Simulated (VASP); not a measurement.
# SiO2 in VASP: a series of runs

Aim: see how the results for SiO2 move with the level of theory and the settings. Levels: PBE, r2SCAN. Tasks: single point.

Everything below comes from runs of VASP 6.6.1. Logs are shortened: lines on timing, memory, paths and dates and some standing lists are left out, and cuts for length are marked.

## (1) The cell of the first run

The cell holds a slab with vacuum, 3 atoms: a = 2.672 Å, b = 2.672 Å, c = 27.829 Å, α = 90.00°, β = 90.00°, γ = 120.00°.

## (2) Single point, PBE

Input file INCAR:

```
SYSTEM = SiO2
  PREC = Accurate
  ENCUT = 520
  EDIFF = 1E-6
  ISMEAR = 0
  SIGMA = 0.01
  LREAL = .FALSE.
  LASPH = .TRUE.
  NELM = 120
  ALGO = Normal
  ISIF = 2
  LWAVE = .FALSE.
  LCHARG = .FALSE.
  LDIPOL = .TRUE.
  IDIPOL = 3
  DIPOL = 0.5 0.5 0.323
  GGA = PE
  NBANDS = 15
  GGA_COMPAT = .FALSE.
  NELMDL = -8
```

Input file KPOINTS:

```
Automatic mesh
0
G
  9 9 1
  0 0 0
```

Input file POSCAR:

```
SiO2
1.0
    2.6720959543      0.0000000000      0.0000000000
   -1.3360479772      2.3141029778      0.0000000000
    0.0000000000      0.0000000000     27.8288401864
Si O
1 2
Direct
    0.0000000000      0.0000000000      0.3234055009
    0.3333333333      0.6666666667      0.3558377648
    0.6666666667      0.3333333333      0.2909732370
```

Potentials or basis: VASP PAW PBE potentials, release 64 (Si, O).

Command:

```bash
$ cat potpaw_PBE.64/Si/POTCAR potpaw_PBE.64/O/POTCAR > POTCAR
$ mpirun -np 1 vasp_std > vasp.out
```

OUTCAR:

```text
SYSTEM = SiO2
   PREC = Accurate
   ENCUT = 520
   EDIFF = 1E-6
   ISMEAR = 0
   LREAL = .FALSE.
   LASPH = .TRUE.
   NELM = 120
   ISIF = 2
   GGA = PE
   NELMDL = -8

 ion  position               nearest neighbor table
   1  0.000  0.000  0.323-   2 1.79   3 1.79   3 1.79   2 1.79   3 1.79   2 1.79
   2  0.333  0.667  0.356-   1 1.79   1 1.79   1 1.79
   3  0.667  0.333  0.291-   1 1.79   1 1.79   1 1.79

  LATTYP: Found a hexagonal cell.
 ALAT       =     2.6720959543
 C/A-ratio  =    10.4146111002

  Lattice vectors:

 A1 = (   2.6720959543,   0.0000000000,   0.0000000000)
 A2 = (  -1.3360479772,   2.3141029778,   0.0000000000)
 A3 = (   0.0000000000,   0.0000000000,  27.8288401864)

Analysis of symmetry for initial positions (statically):
=====================================================================
 Subroutine PRICEL returns:
 Original cell was already a primitive cell.

 Routine SETGRP: Setting up the symmetry group for a
 hexagonal supercell.

 Subroutine GETGRP returns: Found 12 space group operations
 (whereof  6 operations were pure point group operations)
 out of a pool of 24 trial point group operations.

The static configuration has the point symmetry C_3v.
 The point group associated with its full space group is D_3d.

Analysis of symmetry for dynamics (positions and initial velocities):
=====================================================================
 Subroutine PRICEL returns:
 Original cell was already a primitive cell.

 Routine SETGRP: Setting up the symmetry group for a
 hexagonal supercell.

 Subroutine GETGRP returns: Found 12 space group operations
 (whereof  6 operations were pure point group operations)
 out of a pool of 24 trial point group operations.

The dynamic configuration has the point symmetry C_3v.
 The point group associated with its full space group is D_3d.

 Subroutine INISYM returns: Found 12 space group operations
 (whereof  6 operations are pure point group operations),
 and found     1 'primitive' translations

----------------------------------------------------------------------------------------

                                     Primitive cell

  volume of cell :     172.0798

  direct lattice vectors                    reciprocal lattice vectors
     2.672095954  0.000000000  0.000000000     0.374238058  0.216066443  0.000000000
    -1.336047977  2.314102978  0.000000000     0.000000000  0.432132887  0.000000000
     0.000000000  0.000000000 27.828840186     0.000000000  0.000000000  0.035933945

  length of vectors
     2.672095954  2.672095954 27.828840186     0.432132887  0.432132887  0.035933945

  position of ions in fractional coordinates (direct lattice)
     0.000000000  0.000000000  0.323405501
     0.333333333  0.666666667  0.355837765
     0.666666667  0.333333333  0.290973237

  ion indices of the primitive-cell ions
   primitive index   ion index
                 1           1
                 2           2
                 3           3

----------------------------------------------------------------------------------------

 KPOINTS: Automatic mesh

Automatic generation of k-mesh.
 Grid dimensions read from file:
 generate k-points for:    9    9    1

 Generating k-lattice:

  Cartesian coordinates                     Fractional coordinates (reciprocal lattice)
     0.041582006  0.024007383  0.000000000     0.111111111  0.000000000  0.000000000
     0.000000000  0.048014765  0.000000000     0.000000000  0.111111111  0.000000000
     0.000000000  0.000000000  0.035933945     0.000000000  0.000000000  1.000000000

  Length of vectors
     0.048014765  0.048014765  0.035933945

  Shift w.r.t. Gamma in fractional coordinates (k-lattice)
     0.000000000  0.000000000  0.000000000

 Subroutine IBZKPT returns following result:
 ===========================================

 Found     12 irreducible k-points:

 Following reciprocal coordinates:
            Coordinates               Weight
  0.000000  0.000000  0.000000      1.000000
  0.111111 -0.000000  0.000000      6.000000
  0.222222  0.000000  0.000000      6.000000
  0.333333  0.000000  0.000000      6.000000
  0.444444  0.000000  0.000000      6.000000
  0.111111  0.111111  0.000000      6.000000
  0.222222  0.111111  0.000000     12.000000
  0.333333  0.111111  0.000000     12.000000
  0.444444  0.111111  0.000000      6.000000
  0.222222  0.222222  0.000000      6.000000
  0.333333  0.222222  0.000000     12.000000
  0.333333  0.333333  0.000000      2.000000
   k-points           NKPTS =     12   k-points in BZ     NKDIM =     12   number of bands    NBANDS=     15
   number of dos      NEDOS =    301   number of ions     NIONS =      3
   total plane-waves  NPLWV =  84000
   dimension x,y,z NGX =    20 NGY =   20 NGZ =  210
   dimension x,y,z NGXF=    40 NGYF=   40 NGZF=  420
   ions per type =               1   2
   NGX,Y,Z   is equivalent  to a cutoff of  12.44, 12.44, 12.55 a.u.
   NGXF,Y,Z  is equivalent  to a cutoff of  24.89, 24.89, 25.09 a.u.
 SYSTEM =  SiO2
   PREC   = accura    normal or accurate (medium, high low for compatibility)
   ISTART =      0    job   : 0-new  1-cont  2-samecut
   ICHARG =      2    charge: 1-file 2-atom 10-const
   ISPIN  =      1    spin polarized calculation?
   LNONCOLLINEAR =      F non collinear calculations
   LSORBIT =      F    spin-orbit coupling
   LASPH  =      T    aspherical Exc in radial PAW
   ENCUT  =  520.0 eV  38.22 Ry    6.18 a.u.   4.97  4.97 51.74*2*pi/ulx,y,z
   NELM   =    120;   NELMIN=  2; NELMDL= -8     # of ELM steps
   EDIFF  = 0.1E-05   stopping-criterion for ELM
   LREAL  =      F    real-space projection
   EDIFFG = 0.1E-04   stopping-criterion for IOM
   NSW    =      0    number of steps for IOM
   IBRION =     -1    ionic relax: 0-MD 1-quasi-New 2-CG
   NFREE  =      0    steps in history (QN), initial steepest desc. (CG)
   ISIF   =      2    stress and relaxation
   ISYM   =      2    0-nonsym 1-usesym 2-fastsym
   POTIM  = 0.5000    time-step for ionic-motion
   TEBEG  =    0.0;   TEEND  =   0.0 temperature during run
   PSTRESS=    0.0 pullay stress
   NELECT =      16.0000    total number of electrons
   NUPDOWN=      -1.0000    fix difference up-down
   EMIN   =  10.00;   EMAX   =-10.00  energy-range for DOS
   EFERMI =   0.00;   METHOD = LEGACY
   ISMEAR =     0;   SIGMA  =   0.01  broadening in eV -4-tet -1-fermi 0-gaus
   EFERMI_NEDOS =   21; number of points for ismear=-14 and -15
   IALGO  =     38    algorithm
   IMIX   =      4    mixing-type and parameters
     AMIX     =   0.40;   BMIX     =  1.00
     AMIX_MAG =   1.60;   BMIX_MAG =  1.00
  volume/ion in A,a.u.               =      57.36       387.08
  Fermi-wavevector in a.u.,A,eV,Ry     =   0.741660  1.401534  7.484015  0.550060
  Thomas-Fermi vector in A             =   1.836354
   LORBIT       =      0    0 simple, 1 ext, 2 COOP (PROOUT), +10 PAW based schemes
   GGA     = PE    functional components
   LHFCALC =     F    Hartree Fock is set to
   AEXX    =    0.0000 exact exchange contribution
   IVDW    =     0    specifies the selected vdW correction
   LEPSILON=     F    determine dielectric tensor
   LRPA    =     F    only Hartree local field effects (RPA)
 non-spin polarized calculation
 Gauss-broadening in eV      SIGMA  =   0.01
  energy-cutoff  :      520.00
  volume of cell :      172.08
 maximum number of plane-waves:      4701
 NGX is ok and might be reduce to    20
   NGX =  9   NGY =  9   NGZ =103

 dipolmoment           0.000000      0.000000     -0.000001 electrons x Angstroem

 number of electron      16.0000000 magnetization

 dipolmoment           0.000000      0.000000      0.000004 electrons x Angstroem

 Free energy of the ion-electron system (eV)
  ---------------------------------------------------
  ext. energy  EPLUGINS =         0.00000000
  ---------------------------------------------------
  free energy    TOTEN  =       -22.73791456 eV

  energy without entropy =      -22.73791456  energy(sigma->0) =      -22.73791456

 E-fermi :  -6.7556     XC(G=0):  -2.1043

 val. band max:       -6.8723236616   @ k =   0.2222   0.1111   0.0000
 cond. band min:       0.1056181460   @ k =   0.0000   0.0000   0.0000
 fundamental gap:      6.9779418076
 Fermi energy:        -6.7555603190

 k-point     1 :       0.0000    0.0000    0.0000
  band No.  band energies     occupation
      1     -28.1638      2.00000
      2     -24.2167      2.00000
      3     -11.3567      2.00000
      4      -8.8847      2.00000
      5      -8.8847      2.00000
      6      -7.7408      2.00000
      7      -7.7408      2.00000
      8      -7.4656      2.00000
      9       0.1056      0.00000
     10       1.7160      0.00000
     11       2.0207      0.00000
     12       2.0214      0.00000
     13       2.2947      0.00000
     14       2.5479      0.00000
     15       3.1741      0.00000

 k-point     2 :       0.1111   -0.0000    0.0000
  band No.  band energies     occupation
      1     -27.9440      2.00000
      2     -24.1306      2.00000
      3     -11.2687      2.00000
      4     -10.0177      2.00000
      5      -9.1877      2.00000
      6      -8.4010      2.00000
      7      -7.7246      2.00000
      8      -7.0773      2.00000
      9       0.8116      0.00000
     10       2.0537      0.00000
     11       2.3691      0.00000
     12       2.5888      0.00000
     13       2.6446      0.00000
     14       2.9141      0.00000
     15       3.4957      0.00000
[... 149 lines left out ...]
      3     -14.5586      2.00000
      4     -12.8246      2.00000
      5     -11.9984      2.00000
      6     -10.1106      2.00000
      7      -7.8945      2.00000
      8      -7.1982      2.00000
      9       3.6510      0.00000
     10       5.8998      0.00000
     11       6.9262      0.00000
     12       7.2245      0.00000
     13       7.9323      0.00000
     14       8.2748      0.00000
     15       8.6661      0.00000

 k-point    12 :       0.3333    0.3333    0.0000
  band No.  band energies     occupation
      1     -24.4410      2.00000
      2     -24.4409      2.00000
      3     -14.6739      2.00000
      4     -12.4991      2.00000
      5     -12.4991      2.00000
      6     -10.8452      2.00000
      7      -7.4516      2.00000
      8      -7.4516      2.00000
      9       4.2266      0.00000
     10       7.3447      0.00000
     11       7.4441      0.00000
     12       7.5750      0.00000
     13       7.5750      0.00000
     14       8.8764      0.00000
     15       8.8764      0.00000

------------------------ aborting loop because EDIFF is reached ----------------------------------------

 vacuum level on the upper side and lower side of the slab       (xc-potential included)        -0.009        -0.009

  FORCE on cell =-STRESS in cart. coord.  units (eV):
  Direction    XX          YY          ZZ          XY          YZ          ZX
  --------------------------------------------------------------------------------------
  -------------------------------------------------------------------------------------
  Total        1.6629291      1.6629291      1.0149329     -0.0000000      0.0000000     -0.0000000
  in kB       15.4829770     15.4829770      9.4497015     -0.0000000      0.0000000     -0.0000000
  external PRESSURE =      13.4718852 kB  Pullay stress =       0.0000000 kB

 VOLUME and BASIS-vectors are now :
 -----------------------------------------------------------------------------
  energy-cutoff  :      520.00
  volume of cell :      172.08
      direct lattice vectors                 reciprocal lattice vectors
     2.672095954  0.000000000  0.000000000     0.374238058  0.216066443  0.000000000
    -1.336047977  2.314102978  0.000000000     0.000000000  0.432132887  0.000000000
     0.000000000  0.000000000 27.828840186     0.000000000  0.000000000  0.035933945

 POSITION                                       TOTAL-FORCE (eV/Angst)
 -----------------------------------------------------------------------------------
      0.00000      0.00000      9.00000         0.000000     -0.000000      0.000000
     -0.00000      1.54274      9.90255         0.000000      0.000000      0.591603
      1.33605      0.77137      8.09745        -0.000000      0.000000     -0.591603
 -----------------------------------------------------------------------------------
    total drift:                               -0.000000     -0.000000      0.000185

  FREE ENERGIE OF THE ION-ELECTRON SYSTEM (eV)
  ---------------------------------------------------
  free  energy   TOTEN  =       -22.7379145585 eV

  energy  without entropy=      -22.7379145585  energy(sigma->0) =      -22.73791456

 vacuum level on the upper side and lower side of the slab         2.109         2.109
```

Run time: 46 s. Hardware: 1 thread of Intel Xeon (Emerald Rapids), shared host; peak memory 0.27 GiB.

Results:

* Free energy: -22.7379 eV
* Largest force: 0.592 eV/Å
* Band gap on the k mesh: 6.98 eV (least direct gap 7.57 eV)

Forces on the atoms (eV/Å):
```
Si   0.000  0.000  0.000
O    0.000  0.000  0.592
O    0.000  0.000 -0.592
```

## (3) Single point, PBE

Input file INCAR:

```
  ALGO = Normal
  DIPOL = 0.5 0.5 0.323
  EDIFF = 1E-6
  ENCUT = 520
  GGA = PE
  GGA_COMPAT = F
  IDIPOL = 3
  ISIF = 2
  ISMEAR = 0
  LASPH = T
  LCHARG = F
  LDIPOL = T
  LREAL = F
  LWAVE = F
  NBANDS = 15
  NELM = 120
  NELMDL = -8
  PREC = Accurate
  SIGMA = 0.01
```

Input file KPOINTS:

```
k-points
0
Gamma
  9 9 1
```

POSCAR is that of step 2.

Potentials or basis: VASP PAW PBE potentials, release 64 (Si, O).

Command:

```bash
$ cat potpaw_PBE.64/Si/POTCAR potpaw_PBE.64/O/POTCAR > POTCAR
$ mpirun -np 1 vasp_std > vasp.out
```

OUTCAR:

```text
EDIFF = 1E-6
   ENCUT = 520
   GGA = PE
   ISIF = 2
   ISMEAR = 0
   LASPH = T
   LREAL = F
   NELM = 120
   NELMDL = -8
   PREC = Accurate

 ion  position               nearest neighbor table
   1  0.000  0.000  0.323-   2 1.79   3 1.79   3 1.79   2 1.79   3 1.79   2 1.79
   2  0.333  0.667  0.356-   1 1.79   1 1.79   1 1.79
   3  0.667  0.333  0.291-   1 1.79   1 1.79   1 1.79

  LATTYP: Found a hexagonal cell.
 ALAT       =     2.6720959543
 C/A-ratio  =    10.4146111002

  Lattice vectors:

 A1 = (   2.6720959543,   0.0000000000,   0.0000000000)
 A2 = (  -1.3360479772,   2.3141029778,   0.0000000000)
 A3 = (   0.0000000000,   0.0000000000,  27.8288401864)

Analysis of symmetry for initial positions (statically):
=====================================================================
 Subroutine PRICEL returns:
 Original cell was already a primitive cell.

 Routine SETGRP: Setting up the symmetry group for a
 hexagonal supercell.

 Subroutine GETGRP returns: Found 12 space group operations
 (whereof  6 operations were pure point group operations)
 out of a pool of 24 trial point group operations.

[... 179 lines left out ...]
     13       2.2947      0.00000
     14       2.5479      0.00000
[... 185 lines left out ...]
      2     -24.4409      2.00000
      3     -14.6739      2.00000
      4     -12.4991      2.00000
      5     -12.4991      2.00000
      6     -10.8452      2.00000
      7      -7.4516      2.00000
      8      -7.4516      2.00000
      9       4.2266      0.00000
     10       7.3447      0.00000
     11       7.4441      0.00000
     12       7.5750      0.00000
     13       7.5750      0.00000
     14       8.8764      0.00000
     15       8.8764      0.00000

------------------------ aborting loop because EDIFF is reached ----------------------------------------

 vacuum level on the upper side and lower side of the slab       (xc-potential included)        -0.009        -0.009

  FORCE on cell =-STRESS in cart. coord.  units (eV):
  Direction    XX          YY          ZZ          XY          YZ          ZX
  --------------------------------------------------------------------------------------
  -------------------------------------------------------------------------------------
  Total        1.6629291      1.6629291      1.0149329     -0.0000000      0.0000000     -0.0000000
  in kB       15.4829770     15.4829770      9.4497015     -0.0000000      0.0000000     -0.0000000
  external PRESSURE =      13.4718852 kB  Pullay stress =       0.0000000 kB

 VOLUME and BASIS-vectors are now :
 -----------------------------------------------------------------------------
  energy-cutoff  :      520.00
  volume of cell :      172.08
      direct lattice vectors                 reciprocal lattice vectors
     2.672095954  0.000000000  0.000000000     0.374238058  0.216066443  0.000000000
    -1.336047977  2.314102978  0.000000000     0.000000000  0.432132887  0.000000000
     0.000000000  0.000000000 27.828840186     0.000000000  0.000000000  0.035933945

 POSITION                                       TOTAL-FORCE (eV/Angst)
 -----------------------------------------------------------------------------------
      0.00000      0.00000      9.00000         0.000000     -0.000000      0.000000
     -0.00000      1.54274      9.90255         0.000000      0.000000      0.591603
      1.33605      0.77137      8.09745        -0.000000      0.000000     -0.591603
 -----------------------------------------------------------------------------------
    total drift:                               -0.000000     -0.000000      0.000185

  FREE ENERGIE OF THE ION-ELECTRON SYSTEM (eV)
  ---------------------------------------------------
  free  energy   TOTEN  =       -22.7379145585 eV

  energy  without entropy=      -22.7379145585  energy(sigma->0) =      -22.73791456

 vacuum level on the upper side and lower side of the slab         2.109         2.109
```

It took 49 s on 1 thread of Intel Xeon 8481C, shared host; peak memory 0.27 GiB.

Results:

```
Free energy            : -22.7379 eV
Largest force          : 0.592 eV/Å
Band gap on the k mesh : 6.98 eV (least direct gap 7.57 eV)
```

Forces in eV/Å, atoms in the order of the input:
```
Si   0.000  0.000  0.000
O    0.000  0.000  0.592
O    0.000  0.000 -0.592
```

Levels at points of the mesh, in eV from the valence-band top:
```tsv
k point	band 6	band 7	band 8	band 9	band 10	band 11
(0.00, 0.00, 0.00)	-0.87	-0.87	-0.59	6.98	8.59	8.89
```

## (4) Single point, r2SCAN

POSCAR is that of step 3.

Input file INCAR.step1:

```
SYSTEM = SiO2
ALGO     = Normal         ! electronic algorithm
DIPOL    = 0.5 0.5 0.323
EDIFF    = 1E-5           ! SCF threshold, eV
ENCUT    = 580            ! plane-wave cutoff, eV
GGA      = PE             ! functional
GGA_COMPAT= .FALSE.      
IDIPOL   = 3            
ISMEAR   = 0              ! smearing method
LASPH    = .TRUE.         ! aspherical terms in the spheres
LCHARG   = .FALSE.        ! write CHGCAR
LDIPOL   = .TRUE.       
LREAL    = .FALSE.        ! projectors in reciprocal space
LWAVE    = .TRUE.         ! write WAVECAR
NBANDS   = 15             ! bands
NELM     = 120            ! most SCF steps
NELMDL   = -8           
PREC     = Accurate       ! precision mode
SIGMA    = 0.01           ! smearing width, eV
```

Input file INCAR.step2:

```
SYSTEM = SiO2
ALGO     = Normal         ! electronic algorithm
DIPOL    = 0.5 0.5 0.323
EDIFF    = 1E-6           ! SCF threshold, eV
ENCUT    = 580            ! plane-wave cutoff, eV
GGA_COMPAT= .FALSE.      
IDIPOL   = 3            
ISIF     = 2              ! what is computed and relaxed
ISMEAR   = 0              ! smearing method
ISTART   = 1            
LASPH    = .TRUE.         ! aspherical terms in the spheres
LCHARG   = .FALSE.        ! write CHGCAR
LDIPOL   = .TRUE.       
LMIXTAU  = .TRUE.       
LREAL    = .FALSE.        ! projectors in reciprocal space
LWAVE    = .FALSE.        ! write WAVECAR
METAGGA  = R2SCAN         ! meta-GGA
NBANDS   = 15             ! bands
NELM     = 120            ! most SCF steps
PREC     = Accurate       ! precision mode
SIGMA    = 0.01           ! smearing width, eV
```

Input file KPOINTS:

```
k-points
0
G
  9 9 1
  0 0 0
```

Command:

```bash
$ cat potpaw_PBE.64/Si/POTCAR potpaw_PBE.64/O/POTCAR > POTCAR
$ cp INCAR.step1 INCAR
$ mpirun -np 1 vasp_std > vasp.out
$ cp INCAR.step2 INCAR
$ mpirun -np 1 vasp_std > vasp.out
```

It took 4.7 min on 1 thread of Intel Xeon 8481C, shared host; peak memory 0.4 GiB.

The run converged. Its results:

```yaml
Free_energy: -28.7705 eV
Largest_force: 0.016 eV/Å
Band_gap_on_the_k_mesh: 7.94 eV (least direct gap 8.53 eV)
```

Forces in eV/Å, atoms in the order of the input:
```
Si   0.000  0.000  0.000
O    0.000  0.000  0.016
O    0.000  0.000 -0.016
```

Levels at points of the mesh, in eV from the valence-band top:
```csv
k point,band 4,band 5,band 6,band 7,band 8,band 9,band 10,band 11,band 12,band 13
"(0.00, 0.00, 0.00)",-2.07,-2.07,-0.87,-0.87,-0.59,7.94,9.47,9.50,9.77,9.88
```

Caveat: the PAW data sets were made with another functional, which shifts forces and pressure a little.
